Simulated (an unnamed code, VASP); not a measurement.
**Two plane-wave programs on Li**

Contents of INCAR:

```
SYSTEM = Li
PREC = Accurate
ENCUT = 520
EDIFF = 1E-7
ISMEAR = 0
SIGMA = 0.1
LREAL = Auto
LASPH = .TRUE.
NELM = 100
ALGO = Normal
ISIF = 2
LWAVE = .FALSE.
LCHARG = .FALSE.
LDIPOL = .TRUE.
IDIPOL = 3
DIPOL = 0.5 0.5 0.444
GGA = PE
IVDW = 12
NBANDS = 60
```

File KPOINTS:

```
Automatic mesh
0
G
  3 3 1
  0 0 0
```

Contents of POSCAR:

```
Li
1.0
    8.6387373980      0.0000000000      0.0000000000
   -2.8795791327      8.1446797267      0.0000000000
    0.0000000000      0.0000000000     23.2210330327
Li
27
Direct
    0.1666666667      0.1666666667      0.3445152499
    0.1666666667      0.5000000000      0.3445152499
    0.1666666667      0.8333333333      0.3445152499
    0.5000000000      0.1666666667      0.3445152499
    0.5000000000      0.5000000000      0.3445152499
    0.5000000000      0.8333333333      0.3445152499
    0.8333333333      0.1666666667      0.3445152499
    0.8333333333      0.5000000000      0.3445152499
    0.8333333333      0.8333333333      0.3445152499
    0.3306882460      0.3370972707      0.4427102090
    0.3344958707      0.6726807369      0.4439887872
    0.3253322704      0.0007568150      0.4438220326
    0.6689692430      0.3430753609      0.4410928822
    0.6634589453      0.6714073397      0.4443208107
    0.6591535869      0.0018739572      0.4461189024
   -0.0071685656      0.3305933430      0.4414076915
    0.0012694994      0.6716992312      0.4462746678
   -0.0034807342      0.0018048155      0.4442721258
    0.4920868756      0.5103502113      0.5430463985
    0.4905381183      0.8468524745      0.5510859959
    0.5073108424      0.1899002214      0.5366883189
    0.8259693385      0.5040111533      0.5445533954
    0.8293484694      0.8375260514      0.5433222351
    0.8325546869      0.1711162124      0.5445435684
    0.1518567402      0.4857228773      0.5375182966
    0.1684033389      0.8287910202      0.5513518159
    0.1669410506      0.1647982016      0.5427448653
```

Input for the unnamed code:

```yaml
crystal:
  lattice:
    - [8.638737398, 0.0, 0.0]
    - [-2.8795791327, 8.1446797267, 0.0]
    - [0.0, 0.0, 23.2210330327]
  atoms:
    - { symbol: Li, position: [0.1666666667, 0.1666666667, 0.3445152499] }
    - { symbol: Li, position: [0.1666666667, 0.5, 0.3445152499] }
    - { symbol: Li, position: [0.1666666667, 0.8333333333, 0.3445152499] }
    - { symbol: Li, position: [0.5, 0.1666666667, 0.3445152499] }
    - { symbol: Li, position: [0.5, 0.5, 0.3445152499] }
    - { symbol: Li, position: [0.5, 0.8333333333, 0.3445152499] }
    - { symbol: Li, position: [0.8333333333, 0.1666666667, 0.3445152499] }
    - { symbol: Li, position: [0.8333333333, 0.5, 0.3445152499] }
    - { symbol: Li, position: [0.8333333333, 0.8333333333, 0.3445152499] }
    - { symbol: Li, position: [0.330688246, 0.3370972707, 0.442710209] }
    - { symbol: Li, position: [0.3344958707, 0.6726807369, 0.4439887872] }
    - { symbol: Li, position: [0.3253322704, 0.000756815, 0.4438220326] }
    - { symbol: Li, position: [0.668969243, 0.3430753609, 0.4410928822] }
    - { symbol: Li, position: [0.6634589453, 0.6714073397, 0.4443208107] }
    - { symbol: Li, position: [0.6591535869, 0.0018739572, 0.4461189024] }
    - { symbol: Li, position: [-0.0071685656, 0.330593343, 0.4414076915] }
    - { symbol: Li, position: [0.0012694994, 0.6716992312, 0.4462746678] }
    - { symbol: Li, position: [-0.0034807342, 0.0018048155, 0.4442721258] }
    - { symbol: Li, position: [0.4920868756, 0.5103502113, 0.5430463985] }
    - { symbol: Li, position: [0.4905381183, 0.8468524745, 0.5510859959] }
    - { symbol: Li, position: [0.5073108424, 0.1899002214, 0.5366883189] }
    - { symbol: Li, position: [0.8259693385, 0.5040111533, 0.5445533954] }
    - { symbol: Li, position: [0.8293484694, 0.8375260514, 0.5433222351] }
    - { symbol: Li, position: [0.8325546869, 0.1711162124, 0.5445435684] }
    - { symbol: Li, position: [0.1518567402, 0.4857228773, 0.5375182966] }
    - { symbol: Li, position: [0.1684033389, 0.8287910202, 0.5513518159] }
    - { symbol: Li, position: [0.1669410506, 0.1647982016, 0.5427448653] }
basis:
  ecutwfc: 420
kpoints:
  mp_grid: { grid: [3, 3, 1] }
hamiltonian:
  xc: pbe
  dispersion: d3bj
scf:
  occupations: { method: gaussian, width: 0.1 }
output:
  forces: true
  eigenvalues: true
  write_density: true
  volumetric_format: npy
efield:
  axis: 3
  dipole_correction: true
  ramp_width: 0.04
```

Alike in both runs: task single point; functional PBE; dispersion D3(BJ); k mesh 3 × 3 × 1; occupations gaussian, width 0.1 eV; no spin polarisation.

|  | VASP | unnamed code |
| --- | --- | --- |
| version | VASP 6.6.1 | unnamed code |
| potentials or method | VASP PAW PBE potentials, release 64 (Li_sv) | scalar-relativistic, plane waves, PAW |
| plane-wave cutoff (eV) | 520 | 420 |
| valence electrons in the cell | 81 | 81 |

VASP gave:

```
gap on the k mesh at the Fermi level (eV) : none
rms of the force components (eV/Å)        : 0.042
```

Problem. What did the unnamed code give for the same quantities?

Solution. gap on the k mesh at the Fermi level (eV): none; rms of the force components (eV/Å): 0.041.

Atom by atom the forces differ by 0.002 eV/Å (rms over components). A gap of «none» marks a metal or a gap that the smearing closes.

Noted on VASP's run: the cutoff is under 1.25 times that of the potentials, so the pressure is a little rough.

Time and hardware:

|  | unnamed code | VASP |
| --- | --- | --- |
| wall time | 32 s | not given |
| run on | 2 threads | 1 core |
| processor | Arm Neoverse V1 | AMD EPYC 7R13 (Zen 3) |
| launch command | `dft run input.yaml --threads 2 --pin off --max-ram 6144MiB --backend cpu --events-out ev --progress --plain --runs-dir out` | `mpirun -np 1 vasp_std > vasp.out` |

Each time is that of a single run on a host shared with other jobs, which can slow it. A time includes anything else that the run computed. The unnamed code was a development build.
